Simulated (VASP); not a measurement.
# CsPbBr3 (Pm-3m) in VASP: vibrations by perturbation theory with PBEsol

Aim: the vibrations by perturbation theory of CsPbBr3 with PBEsol.

Program: VASP 6.6.1. These are calculated values, not measurements. Logs are shortened: lines on timing, memory, paths and dates and some standing lists are left out, and cuts for length are marked.

## 1. The cell of the first run

Symmetry: Pm-3m, No. 221, cubic system. The conventional cell has a = 5.880 Å, b = 5.880 Å, c = 5.880 Å, α = 90.00°, β = 90.00°, γ = 90.00°. Cs (site symmetry m-3m) has 12 Br at 4.16 Å and 8 Pb at 5.09 Å within 5.5 Å. Within 3.9 Å of Pb (site symmetry m-3m) lie 6 Br at 2.94 Å. Br (site symmetry 4/mmm) has 2 Pb at 2.94 Å within 3.9 Å.

## 2. Vibrations by perturbation theory, PBEsol

The input, INCAR:

```
PREC = Accurate
ENCUT = 500
EDIFF = 1E-8
ISMEAR = 0
SIGMA = 0.01
LREAL = F
LASPH = T
NELM = 120
ALGO = Normal
ISIF = 2
LWAVE = F
LCHARG = T
GGA = PS
NBANDS = 30
IBRION = 8
NSW = 1
LEPSILON = T
GGA_COMPAT = F
```

The input, KPOINTS:

```
regular mesh
0
Gamma
  4 4 4
```

The input, POSCAR:

```
CsPbBr3
1.0
    5.8796645524      0.0000000000      0.0000000000
    0.0000000000      5.8796645524      0.0000000000
    0.0000000000      0.0000000000      5.8796645524
Cs Pb Br
1 1 3
Direct
    0.0000000000      0.0000000000      0.0000000000
    0.5000000000      0.5000000000      0.5000000000
    0.5000000000      0.5000000000      0.0000000000
    0.5000000000      0.0000000000      0.5000000000
    0.0000000000      0.5000000000      0.5000000000
```

Potentials or basis: VASP PAW PBE potentials, release 64 (Cs_sv, Pb_d, Br).

Command:

```sh
$ cat potpaw_PBE.64/Cs_sv/POTCAR potpaw_PBE.64/Pb_d/POTCAR potpaw_PBE.64/Br/POTCAR > POTCAR
$ mpirun -np 1 vasp_std > vasp.out
```

OUTCAR:

```text
PREC = Accurate
   ENCUT = 500
   EDIFF = 1E-8
   ISMEAR = 0
   LREAL = F
   LASPH = T
   NELM = 120
   ISIF = 2
   GGA = PS
   IBRION = 8
   NSW = 1
   LEPSILON = T

 ion  position               nearest neighbor table
   1  0.000  0.000  0.000-
   2  0.500  0.500  0.500-   3 2.94   4 2.94   5 2.94   3 2.94   4 2.94   5 2.94
   3  0.500  0.500  0.000-   2 2.94   2 2.94
   4  0.500  0.000  0.500-   2 2.94   2 2.94
   5  0.000  0.500  0.500-   2 2.94   2 2.94

  LATTYP: Found a simple cubic cell.
 ALAT       =     5.8796645524

  Lattice vectors:

 A1 = (   5.8796645524,   0.0000000000,   0.0000000000)
 A2 = (   0.0000000000,   5.8796645524,   0.0000000000)
 A3 = (   0.0000000000,   0.0000000000,   5.8796645524)

Analysis of symmetry for initial positions (statically):
=====================================================================
 Subroutine PRICEL returns:
 Original cell was already a primitive cell.

 Routine SETGRP: Setting up the symmetry group for a
 simple cubic supercell.

 Subroutine GETGRP returns: Found 48 space group operations
 (whereof 48 operations were pure point group operations)
 out of a pool of 48 trial point group operations.

The static configuration has the point symmetry O_h .

Analysis of symmetry for dynamics (positions and initial velocities):
=====================================================================
 Subroutine PRICEL returns:
 Original cell was already a primitive cell.

 Routine SETGRP: Setting up the symmetry group for a
 simple cubic supercell.

 Subroutine GETGRP returns: Found 48 space group operations
 (whereof 48 operations were pure point group operations)
 out of a pool of 48 trial point group operations.

The dynamic configuration has the point symmetry O_h .

 Subroutine INISYM returns: Found 48 space group operations
 (whereof 48 operations are pure point group operations),
 and found     1 'primitive' translations

----------------------------------------------------------------------------------------

                                     Primitive cell

  volume of cell :     203.2627

  direct lattice vectors                    reciprocal lattice vectors
     5.879664552  0.000000000  0.000000000     0.170077730  0.000000000  0.000000000
     0.000000000  5.879664552  0.000000000     0.000000000  0.170077730  0.000000000
     0.000000000  0.000000000  5.879664552     0.000000000  0.000000000  0.170077730

  length of vectors
     5.879664552  5.879664552  5.879664552     0.170077730  0.170077730  0.170077730

  position of ions in fractional coordinates (direct lattice)
     0.000000000  0.000000000  0.000000000
     0.500000000  0.500000000  0.500000000
     0.500000000  0.500000000  0.000000000
     0.500000000  0.000000000  0.500000000
     0.000000000  0.500000000  0.500000000

  ion indices of the primitive-cell ions
   primitive index   ion index
                 1           1
                 2           2
                 3           3
                 4           4
                 5           5
[... 524 lines left out ...]

 INTERNAL STRAIN TENSOR  FOR ION    3  DIRECTION 3   (eV/Angst):
 -----------------------------------------------------------------------------
     0.00468  0.00000  0.00000
     0.00000  0.00468  0.00000
     0.00000 -0.00000 -0.01856

 MACROSCOPIC STATIC DIELECTRIC TENSOR (including local field effects in DFT)
 ------------------------------------------------------
           6.391660     0.000000     0.000000
           0.000000     6.391660     0.000000
           0.000000     0.000000     6.391660
 ------------------------------------------------------

 PIEZOELECTRIC TENSOR (including local field effects)  for field in x, y, z        (e  Angst)
          XX          YY          ZZ          XY          YZ          ZX
  --------------------------------------------------------------------------------
  x     0.00000     0.00000     0.00000     0.00000     0.00000     0.00000
  y     0.00000     0.00000     0.00000     0.00000     0.00000     0.00000
  z     0.00000     0.00000     0.00000     0.00000     0.00000     0.00000

 PIEZOELECTRIC TENSOR (including local field effects)  for field in x, y, z        (C/m^2)
          XX          YY          ZZ          XY          YZ          ZX
  --------------------------------------------------------------------------------
  x     0.00000     0.00000     0.00000     0.00000     0.00000     0.00000
  y     0.00000     0.00000     0.00000     0.00000     0.00000     0.00000
  z     0.00000     0.00000     0.00000     0.00000     0.00000     0.00000

 BORN EFFECTIVE CHARGES (including local field effects) (in |e|, cummulative output)
 ---------------------------------------------------------------------------------
 ion    1
    1     1.52447     0.00000    -0.00000
    2    -0.00000     1.52447    -0.00000
    3     0.00000     0.00000     1.52447
 ion    2
    1     4.46447     0.00000     0.00000
    2     0.00000     4.46447     0.00000
    3     0.00000     0.00000     4.46447
 ion    3
    1    -0.33743     0.00000    -0.00000
    2    -0.00000    -0.33743     0.00000
    3     0.00000     0.00000    -5.31409
 ion    4
    1    -0.33743     0.00000    -0.00000
    2     0.00000    -5.31409    -0.00000
    3     0.00000     0.00000    -0.33743
 ion    5
    1    -5.31409     0.00000    -0.00000
    2     0.00000    -0.33743    -0.00000
    3     0.00000    -0.00000    -0.33743

 INTERNAL STRAIN TENSOR FOR ION    5 for displacements in x,y,z  (eV/Angst):
          X           Y           Z          XY          YZ          ZX
  --------------------------------------------------------------------------------
  x     0.00000     0.00000     0.00000     0.00000     0.00000     0.00000
  y     0.00000     0.00000     0.00000     0.00000     0.00000     0.00000
  z     0.00000     0.00000     0.00000     0.00000     0.00000     0.00000

 SECOND DERIVATIVES (NOT SYMMETRIZED)
 ------------------------------------
               1X          1Y          1Z          2X          2Y          2Z          3X          3Y          3Z          4X          4Y          4Z          5X          5Y          5Z
  1X     0.043569    0.000000    0.000000    0.117667   -0.000000   -0.000000   -0.126064   -0.000000   -0.000000   -0.126064   -0.000000   -0.000000    0.090893   -0.000000   -0.000000
  1Y     0.000000    0.043569    0.000000   -0.000000    0.117667   -0.000000   -0.000000   -0.126064   -0.000000   -0.000000    0.090893   -0.000000   -0.000000   -0.126064   -0.000000
  1Z     0.000000    0.000000    0.043569   -0.000000   -0.000000    0.117667   -0.000000   -0.000000    0.090893   -0.000000   -0.000000   -0.126064   -0.000000   -0.000000   -0.126064
  2X     0.117328    0.000000   -0.000000   -1.747962    0.000000   -0.000000   -0.008844   -0.000000    0.000000   -0.008844   -0.000000    0.000000    1.648322   -0.000000    0.000000
  2Y     0.000000    0.117328    0.000000    0.000000   -1.747962   -0.000000   -0.000000   -0.008844    0.000000   -0.000000    1.648322    0.000000    0.000000   -0.008844    0.000000
  2Z     0.000000    0.000000    0.117328    0.000000    0.000000   -1.747962    0.000000    0.000000    1.648322    0.000000    0.000000   -0.008844    0.000000    0.000000   -0.008844
  3X    -0.118790    0.000000    0.000000   -0.000612    0.000000    0.000000   -0.001463    0.000000    0.000000   -0.036533    0.000000    0.000000    0.157397    0.000000    0.000000
  3Y     0.000000   -0.118790    0.000000    0.000000   -0.000612    0.000000    0.000000   -0.001463    0.000000    0.000000    0.157397    0.000000    0.000000   -0.036533    0.000000
  3Z    -0.000000   -0.000000    0.096619   -0.000000    0.000000    1.656891    0.000000    0.000000   -2.070136   -0.000000   -0.000000    0.158313   -0.000000   -0.000000    0.158313
  4X    -0.118790    0.000000    0.000000   -0.000612    0.000000    0.000000   -0.036533    0.000000    0.000000   -0.001463    0.000000    0.000000    0.157397    0.000000    0.000000
  4Y    -0.000000    0.096619   -0.000000    0.000000    1.656891   -0.000000   -0.000000    0.158313   -0.000000    0.000000   -2.070136   -0.000000   -0.000000    0.158313   -0.000000
  4Z     0.000000    0.000000   -0.118790    0.000000    0.000000   -0.000612    0.000000    0.000000    0.157397    0.000000    0.000000   -0.001463    0.000000    0.000000   -0.036533
  5X     0.096619   -0.000000   -0.000000    1.656891    0.000000   -0.000000    0.158313   -0.000000   -0.000000    0.158313   -0.000000   -0.000000   -2.070136   -0.000000   -0.000000
  5Y     0.000000   -0.118790    0.000000    0.000000   -0.000612    0.000000    0.000000   -0.036533    0.000000    0.000000    0.157397    0.000000    0.000000   -0.001463    0.000000
  5Z     0.000000    0.000000   -0.118790    0.000000    0.000000   -0.000612    0.000000    0.000000    0.157397    0.000000    0.000000   -0.036533    0.000000    0.000000   -0.001463

 Eigenvectors and eigenvalues of the dynamical matrix
 ----------------------------------------------------

   1 f  =    2.835974 THz    17.818947 2PiTHz   94.597895 cm-1    11.728639 meV
             X         Y         Z           dx          dy          dz
      0.000000  0.000000  0.000000     0.000836    0.018213   -0.000000
      2.939832  2.939832  2.939832     0.021230    0.462463   -0.000000
      2.939832  2.939832  0.000000     0.002521    0.054907   -0.000000
      2.939832  0.000000  2.939832     0.002521   -0.881852   -0.000000
      0.000000  2.939832  2.939832    -0.040483    0.054907   -0.000000
[... 105 lines left out ...]
  15 f/i=    0.643715 THz     4.044579 2PiTHz   21.472015 cm-1     2.662189 meV
             X         Y         Z           dx          dy          dz
      0.000000  0.000000  0.000000     0.763388   -0.107734   -0.000005
      2.939832  2.939832  2.939832     0.018739   -0.002645   -0.000000
      2.939832  2.939832  0.000000    -0.445236    0.062834    0.000000
      2.939832  0.000000  2.939832    -0.445236    0.004213    0.000003
      0.000000  2.939832  2.939832    -0.029850    0.062834    0.000003

--------------------------------------------------------------------------------------------------------

 MACROSCOPIC STATIC DIELECTRIC TENSOR IONIC CONTRIBUTION
 ------------------------------------------------------
          12.308354     0.000000    -0.000000
           0.000000    12.308354     0.000000
          -0.000000     0.000000    12.308354
 ------------------------------------------------------

 ELASTIC MODULI CONTR FROM IONIC RELAXATION (kBar)
 Direction    XX          YY          ZZ          XY          YZ          ZX
 --------------------------------------------------------------------------------
 XX           0.0000      0.0000      0.0000      0.0000      0.0000      0.0000
 YY           0.0000      0.0000      0.0000      0.0000      0.0000      0.0000
 ZZ           0.0000      0.0000      0.0000      0.0000      0.0000      0.0000
 XY           0.0000      0.0000      0.0000      0.0000      0.0000      0.0000
 YZ           0.0000      0.0000      0.0000      0.0000      0.0000      0.0000
 ZX           0.0000      0.0000      0.0000      0.0000      0.0000      0.0000
 --------------------------------------------------------------------------------

 PIEZOELECTRIC TENSOR IONIC CONTR  for field in x, y, z        (C/m^2)
          XX          YY          ZZ          XY          YZ          ZX
  --------------------------------------------------------------------------------
  x     0.00000     0.00000     0.00000     0.00000     0.00000     0.00000
  y     0.00000     0.00000     0.00000     0.00000     0.00000     0.00000
  z     0.00000     0.00000     0.00000     0.00000     0.00000     0.00000
```

It took 42 min on 1 thread of Intel Xeon 8259CL, shared host; peak memory 0.74 GiB.

What came out:

```
Electronic dielectric tensor (diagonal)                 : 6.39
Born charges (mean of the diagonal)                     : Cs +1.52; Pb +4.46; Br -2.00 e
Highest phonon frequency at Γ, LO-TO splitting left out : 95 cm⁻¹
Most unstable mode                                      : 21i cm⁻¹
```

Phonon frequencies in cm⁻¹ (negative: imaginary):
| q point | frequencies |
| --- | --- |
| (0.000, 0.000, 0.000) | -21 -21 -21 -11 -11 -11 1 1 1 30 30 30 95 95 95 |

Electronic dielectric tensor:
```
6.39 0.00 0.00
0.00 6.39 0.00
0.00 0.00 6.39
```

Born effective charge tensors (e):
atom 1, Cs
```
1.52 0.00 0.00
0.00 1.52 0.00
0.00 0.00 1.52
```
atom 2, Pb
```
4.46 0.00 0.00
0.00 4.46 0.00
0.00 0.00 4.46
```
atom 3, Br
```
-0.34  0.00  0.00
 0.00 -0.34  0.00
 0.00  0.00 -5.31
```
atom 4, Br
```
-0.34  0.00  0.00
 0.00 -5.31  0.00
 0.00  0.00 -0.34
```
atom 5, Br
```
-5.31  0.00  0.00
 0.00 -0.34  0.00
 0.00  0.00 -0.34
```

Caveat: some modes are imaginary; spin-orbit coupling is left out, which moves the levels of the heavy elements.
